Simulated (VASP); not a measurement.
# LiNbO3 (R3) in VASP: single point with LDA

Aim: the single point of LiNbO3 with LDA.

Everything below comes from runs of VASP 6.6.1. Logs are shortened: lines on timing, memory, paths and dates and some standing lists are left out, and cuts for length are marked.

### Step 1. The cell of the first run

The structure is trigonal, space group R3 (No. 146). Conventional cell: a = 5.124 Å, b = 5.124 Å, c = 33.111 Å, α = 90.00°, β = 90.00°, γ = 120.00°. Li (site symmetry 3) has 3 O at 1.92 Å within 2.6 Å. Within 2.6 Å of Li (site symmetry 3) lie 3 O at 1.92 Å. Within 2.6 Å of Li (site symmetry 3) lie 3 O at 1.92 Å. Within 2.6 Å of Li (site symmetry 3) lie 3 O at 1.92 Å. Within 2.6 Å of Nb (site symmetry 3) lie 6 O at 1.97 Å. Nb (site symmetry 3) has 3 O at 1.97 Å within 2.6 Å. Nb (site symmetry 3) has 6 O at 1.97 Å within 2.6 Å. Nb (site symmetry 3) has 6 O at 1.97 Å within 2.6 Å.

### Step 2. Single point, LDA (the distance across one plane changed)

File INCAR:

```
SYSTEM = LiNbO3
  PREC = Accurate
  ENCUT = 520
  EDIFF = 1E-7
  ISMEAR = 0
  SIGMA = 0.05
  LREAL = Auto
  LASPH = .TRUE.
  NELM = 60
  ALGO = Normal
  ISIF = 2
  LWAVE = .FALSE.
  LCHARG = .FALSE.
  NBANDS = 84
  ISYM = 0
```

File KPOINTS:

```
regular mesh
0
G
  5 5 3
  0 0 0
```

File POSCAR:

```
LiNbO3
1.0
   -5.1240674056      0.0000000000      0.0000000000
   -2.5620337028     -4.4375725440      0.0000000000
   -2.5620337028     -1.4791908480     11.0368573106
Li Nb O
4 4 12
Direct
    0.4240779804      0.4240779804      0.6652660588
    0.8938761463      0.8938761463      0.2558715611
    0.1589770633      0.1589770633      0.4605688100
    0.6287752293      0.6287752293      0.0511743122
    0.5264266048      0.5264266048      0.3582201855
    0.0566284389      0.0566284389      0.7676146833
    0.2613256878      0.2613256878      0.1535229367
    0.7915275219      0.7915275219      0.5629174344
    0.2533410718      0.6287752293      0.0511743122
    0.7835429058      0.1589770633      0.4605688100
    0.0042093868      0.2533410718      0.0511743122
    0.5344112208      0.7835429058      0.4605688100
    0.6287752293      0.0042093868      0.0511743122
    0.1589770633      0.5344112208      0.4605688100
    0.2693103038      0.8938761463      0.2558715611
    0.7995121379      0.4240779804      0.6652660588
    0.5184419888      0.2693103038      0.2558715611
    1.0486438229      0.7995121379      0.6652660588
    0.8938761463      0.5184419888      0.2558715611
    0.4240779804      1.0486438229      0.6652660588
```

Potentials or basis: VASP PAW LDA potentials, release 64 (Li_sv, Nb_sv, O).

Started as:

```
$ cat potpaw_LDA.64/Li_sv/POTCAR potpaw_LDA.64/Nb_sv/POTCAR potpaw_LDA.64/O/POTCAR > POTCAR
$ mpirun -np 1 vasp_std > vasp.out
```

OUTCAR:

```text
SYSTEM = LiNbO3
   PREC = Accurate
   ENCUT = 520
   EDIFF = 1E-7
   ISMEAR = 0
   LREAL = Auto
   LASPH = .TRUE.
   NELM = 60
   ISIF = 2
   ISYM = 0

 ion  position               nearest neighbor table
   1  0.424  0.424  0.665-  16 1.92  18 1.92  20 1.92
   2  0.894  0.894  0.256-  15 1.92  17 1.92  19 1.92
   3  0.159  0.159  0.461-  10 1.92  12 1.92  14 1.92
   4  0.629  0.629  0.051-   9 1.92  11 1.92  13 1.92
   5  0.526  0.526  0.358-  17 1.97  15 1.97  19 1.97  14 1.97  12 1.97  10 1.97
   6  0.057  0.057  0.768-  20 1.97  18 1.97  16 1.97
   7  0.261  0.261  0.154-  17 1.97  19 1.97  15 1.97  11 1.97  13 1.97   9 1.97
   8  0.792  0.792  0.563-  10 1.97  18 1.97  14 1.97  20 1.97  16 1.97  12 1.97
   9  0.253  0.629  0.051-   4 1.92   7 1.97
  10  0.784  0.159  0.461-   3 1.92   8 1.97   5 1.97
  11  0.004  0.253  0.051-   4 1.92   7 1.97
  12  0.534  0.784  0.461-   3 1.92   8 1.97   5 1.97
  13  0.629  0.004  0.051-   4 1.92   7 1.97
  14  0.159  0.534  0.461-   3 1.92   8 1.97   5 1.97
  15  0.269  0.894  0.256-   2 1.92   5 1.97   7 1.97
  16  0.800  0.424  0.665-   1 1.92   8 1.97   6 1.97
  17  0.518  0.269  0.256-   2 1.92   7 1.97   5 1.97
  18  0.049  0.800  0.665-   1 1.92   8 1.97   6 1.97
  19  0.894  0.518  0.256-   2 1.92   7 1.97   5 1.97
  20  0.424  0.049  0.665-   1 1.92   8 1.97   6 1.97

IMPORTANT INFORMATION: All symmetrisations will be switched off!
NOSYMM: (Re-)initialisation of all symmetry stuff for point group C_1.

----------------------------------------------------------------------------------------

                                     Primitive cell

  volume of cell :     250.9607

  direct lattice vectors                    reciprocal lattice vectors
    -5.124067406  0.000000000  0.000000000    -0.195157464  0.112674214 -0.030201834
    -2.562033703 -4.437572544  0.000000000     0.000000000 -0.225348429 -0.030201834
    -2.562033703 -1.479190848 11.036857311     0.000000000  0.000000000  0.090605502

  length of vectors
     5.124067406  5.124067406 11.426471089     0.227363289  0.227363289  0.090605502

  position of ions in fractional coordinates (direct lattice)
     0.424077980  0.424077980  0.665266059
     0.893876146  0.893876146  0.255871561
     0.158977063  0.158977063  0.460568810
     0.628775229  0.628775229  0.051174312
     0.526426605  0.526426605  0.358220186
     0.056628439  0.056628439  0.767614683
[... 12 lines left out ...]
     0.893876146  0.518441989  0.255871561
     0.424077980  0.048643823  0.665266059

  ion indices of the primitive-cell ions
   primitive index   ion index
                 1           1
                 2           2
                 3           3
                 4           4
                 5           5
                 6           6
[... 12 lines left out ...]
                19          19
                20          20

----------------------------------------------------------------------------------------

 KPOINTS: regular mesh

Automatic generation of k-mesh.
 Grid dimensions read from file:
 generate k-points for:    5    5    3

 Generating k-lattice:

  Cartesian coordinates                     Fractional coordinates (reciprocal lattice)
    -0.039031493  0.022534843 -0.006040367     0.200000000  0.000000000  0.000000000
     0.000000000 -0.045069686 -0.006040367     0.000000000  0.200000000  0.000000000
     0.000000000  0.000000000  0.030201834     0.000000000  0.000000000  0.333333333

  Length of vectors
     0.045472658  0.045472658  0.030201834

  Shift w.r.t. Gamma in fractional coordinates (k-lattice)
     0.000000000  0.000000000  0.000000000

 -----------------------------------------------------------------------------
|                                                                             |
|           W    W    AA    RRRRR   N    N  II  N    N   GGGG   !!!           |
|           W    W   A  A   R    R  NN   N  II  NN   N  G    G  !!!           |
|           W    W  A    A  R    R  N N  N  II  N N  N  G       !!!           |
|           W WW W  AAAAAA  RRRRR   N  N N  II  N  N N  G  GGG   !            |
|           WW  WW  A    A  R   R   N   NN  II  N   NN  G    G                |
|           W    W  A    A  R    R  N    N  II  N    N   GGGG   !!!           |
|                                                                             |
|     Your reciprocal lattice and k-lattice belong to different lattice       |
|     classes:                                                                |
|                                                                             |
|        The reciprocal lattice is rhombohedral (trigonal),                   |
|        whereas your k-lattice is base-centered monoclinic.                  |
|                                                                             |
|     Results are often still useful ...                                      |
|                                                                             |
 -----------------------------------------------------------------------------

 WARNING: IBZKPT: internal override: KBLOWUP is changed to .FALSE.
      ... skipping the blow-up phase ...

 Subroutine IBZKPT returns following result:
 ===========================================

 Found     38 irreducible k-points:

 Following reciprocal coordinates:
            Coordinates               Weight
  0.000000  0.000000  0.000000      1.000000
  0.200000 -0.000000  0.000000      2.000000
  0.400000 -0.000000  0.000000      2.000000
  0.000000  0.200000  0.000000      2.000000
  0.200000  0.200000  0.000000      2.000000
  0.400000  0.200000  0.000000      2.000000
[... 16 lines left out ...]
 -0.200000  0.200000  0.333333      2.000000
  0.000000  0.400000  0.333333      2.000000
 [... further k-points ...]
   k-points           NKPTS =     38   k-points in BZ     NKDIM =     38   number of bands    NBANDS=     84
   number of dos      NEDOS =    301   number of ions     NIONS =     20
   total plane-waves  NPLWV = 144000
   dimension x,y,z NGX =    40 NGY =   40 NGZ =   90
   dimension x,y,z NGXF=    80 NGYF=   80 NGZF=  180
   ions per type =               4   4  12
   NGX,Y,Z   is equivalent  to a cutoff of  12.98, 12.98, 13.09 a.u.
   NGXF,Y,Z  is equivalent  to a cutoff of  25.96, 25.96, 26.19 a.u.
 SYSTEM =  LiNbO3
   PREC   = accura    normal or accurate (medium, high low for compatibility)
   ISTART =      0    job   : 0-new  1-cont  2-samecut
   ICHARG =      2    charge: 1-file 2-atom 10-const
   ISPIN  =      1    spin polarized calculation?
   LNONCOLLINEAR =      F non collinear calculations
   LSORBIT =      F    spin-orbit coupling
   LASPH  =      T    aspherical Exc in radial PAW
   ENCUT  =  520.0 eV  38.22 Ry    6.18 a.u.   9.53  9.53 21.25*2*pi/ulx,y,z
   NELM   =     60;   NELMIN=  2; NELMDL= -5     # of ELM steps
   EDIFF  = 0.1E-06   stopping-criterion for ELM
   LREAL  =      T    real-space projection
   EDIFFG = 0.1E-05   stopping-criterion for IOM
   NSW    =      0    number of steps for IOM
   IBRION =     -1    ionic relax: 0-MD 1-quasi-New 2-CG
   NFREE  =      0    steps in history (QN), initial steepest desc. (CG)
   ISIF   =      2    stress and relaxation
   ISYM   =      0    0-nonsym 1-usesym 2-fastsym
   POTIM  = 0.5000    time-step for ionic-motion
   TEBEG  =    0.0;   TEEND  =   0.0 temperature during run
   PSTRESS=    0.0 pullay stress
   NELECT =     136.0000    total number of electrons
   NUPDOWN=      -1.0000    fix difference up-down
   EMIN   =  10.00;   EMAX   =-10.00  energy-range for DOS
   EFERMI =   0.00;   METHOD = LEGACY
   ISMEAR =     0;   SIGMA  =   0.05  broadening in eV -4-tet -1-fermi 0-gaus
   EFERMI_NEDOS =   21; number of points for ismear=-14 and -15
   IALGO  =     38    algorithm
   IMIX   =      4    mixing-type and parameters
     AMIX     =   0.40;   BMIX     =  1.00
     AMIX_MAG =   1.60;   BMIX_MAG =  1.00
  volume/ion in A,a.u.               =      12.55        84.68
  Fermi-wavevector in a.u.,A,eV,Ry     =   1.334707  2.522230 24.237995  1.781442
  Thomas-Fermi vector in A             =   2.463468
   LORBIT       =      0    0 simple, 1 ext, 2 COOP (PROOUT), +10 PAW based schemes
   GGA     = CA    functional components
   LHFCALC =     F    Hartree Fock is set to
   AEXX    =    0.0000 exact exchange contribution
   IVDW    =     0    specifies the selected vdW correction
   LEPSILON=     F    determine dielectric tensor
   LRPA    =     F    only Hartree local field effects (RPA)
 non-spin polarized calculation
 Gauss-broadening in eV      SIGMA  =   0.05
  energy-cutoff  :      520.00
  volume of cell :      250.96
 maximum number of plane-waves:      6839
 NGX is ok and might be reduce to    40
   NGX = 19   NGY = 19   NGZ = 43

 number of electron     135.9999976 magnetization

 Free energy of the ion-electron system (eV)
  ---------------------------------------------------
  ext. energy  EPLUGINS =         0.00000000
  ---------------------------------------------------
  free energy    TOTEN  =      -162.98526067 eV

  energy without entropy =     -162.95364542  energy(sigma->0) =     -162.96945305

 E-fermi :   3.6496     XC(G=0): -10.2922

 val. band max:        3.6476521195   @ k =   0.2000   0.2000   0.0000
 cond. band min:       3.6524728803   @ k =   0.2000  -0.0000   0.0000
 fundamental gap:      0.0048207608
 Fermi energy:         3.6496430489

 k-point     1 :       0.0000    0.0000    0.0000
  band No.  band energies     occupation
      1     -53.3649      2.00000
      2     -52.5596      2.00000
      3     -51.6172      2.00000
      4     -50.4627      2.00000
      5     -41.2948      2.00000
      6     -39.9276      2.00000
[... 72 lines left out ...]
     79       6.7909      0.00000
     80       6.7909      0.00000

 k-point     2 :       0.2000   -0.0000    0.0000
  band No.  band energies     occupation
      1     -53.3649      2.00000
      2     -52.5595      2.00000
      3     -51.6172      2.00000
      4     -50.4627      2.00000
      5     -41.2948      2.00000
      6     -39.9275      2.00000
[... 1818 lines left out ...]
 k-point    24 :       0.0000    0.4000    0.3333
  band No.  band energies     occupation
      1     -53.3648      2.00000
      2     -52.5595      2.00000
      3     -51.6171      2.00000
      4     -50.4627      2.00000
      5     -41.2948      2.00000
      6     -39.9276      2.00000
[... 72 lines left out ...]
     79       6.7352      0.00000
     80       6.8890      0.00000

 [... further k-points ...]

 [bands above 80 left out]

------------------------ aborting loop because EDIFF is reached ----------------------------------------

  FORCE on cell =-STRESS in cart. coord.  units (eV):
  Direction    XX          YY          ZZ          XY          YZ          ZX
  --------------------------------------------------------------------------------------
  -------------------------------------------------------------------------------------
  Total       -3.5438623     -3.5383016    -14.8159520     -0.0064431      0.0036641      0.0051183
  in kB      -22.6246408    -22.5891404    -94.5876456     -0.0411338      0.0233924      0.0326761
  external PRESSURE =     -46.6004756 kB  Pullay stress =       0.0000000 kB

 VOLUME and BASIS-vectors are now :
 -----------------------------------------------------------------------------
  energy-cutoff  :      520.00
  volume of cell :      250.96
      direct lattice vectors                 reciprocal lattice vectors
    -5.124067406  0.000000000  0.000000000    -0.195157464  0.112674214 -0.030201834
    -2.562033703 -4.437572544  0.000000000     0.000000000 -0.225348429 -0.030201834
    -2.562033703 -1.479190848 11.036857311     0.000000000  0.000000000  0.090605502

 POSITION                                       TOTAL-FORCE (eV/Angst)
 -----------------------------------------------------------------------------------
     -4.96394     -2.86593      7.34245        -0.002261     -0.000433     -0.791188
     -7.52597     -4.34512      2.82402        -0.000402      0.000425     -0.720951
     -2.40191     -1.38674      5.08323        -0.001958     -0.001281     -0.561719
     -4.96394     -2.86593      0.56480        -0.003020     -0.002094      0.226529
     -4.96394     -2.86593      3.95363        -0.000258     -0.000288     -4.075511
     -2.40191     -1.38674      8.47205         0.000083      0.000080     -2.287921
[... 12 lines left out ...]
     -6.56410     -2.67911      2.82402         1.032667     -0.645349      1.591728
     -4.00207     -1.19992      7.34245         1.967053     -0.881900      2.769038
 -----------------------------------------------------------------------------------
    total drift:                                0.005533      0.008124      0.009513

  FREE ENERGIE OF THE ION-ELECTRON SYSTEM (eV)
  ---------------------------------------------------
  free  energy   TOTEN  =      -162.9852606717 eV

  energy  without entropy=     -162.9536454243  energy(sigma->0) =     -162.96945305
```

Run time: 70 min. Hardware: 1 thread of Intel Xeon Platinum 8488C (Sapphire Rapids), shared host; peak memory 0.6 GiB.

What came out:

```
Free energy            : -162.9853 eV
Largest force          : 4.385 eV/Å
Band gap on the k mesh : zero (bands 68 and 69 overlap by 0.04 eV)
```

Forces on the atoms (eV/Å):
```
Li  -0.002  0.000 -0.791
Li   0.000  0.000 -0.721
Li  -0.002 -0.001 -0.562
Li  -0.003 -0.002  0.227
Nb   0.000  0.000 -4.076
Nb   0.000  0.000 -2.288
Nb   0.000  0.000 -4.327
Nb  -0.001 -0.001 -4.385
O    0.049  0.642 -0.291
O   -0.066  1.068  1.571
O   -0.581 -0.279 -0.292
O   -0.887 -0.591  1.572
O    0.532 -0.364 -0.292
O    0.961 -0.472  1.573
O    0.046  1.218  1.592
O   -0.223  2.145  2.768
O   -1.073 -0.569  1.592
O   -1.749 -1.265  2.769
O    1.033 -0.645  1.592
O    1.967 -0.882  2.769
```

Caveat: the cell differs from its parent crystal (the distance across one plane changed); the cutoff is under 1.25 times the usual one of these potentials, so pressure, stress and relaxed cells hold a basis-set (Pulay) error; forces of over 1 eV/Å act on the atoms, so gaps and moduli don't describe the material at rest.
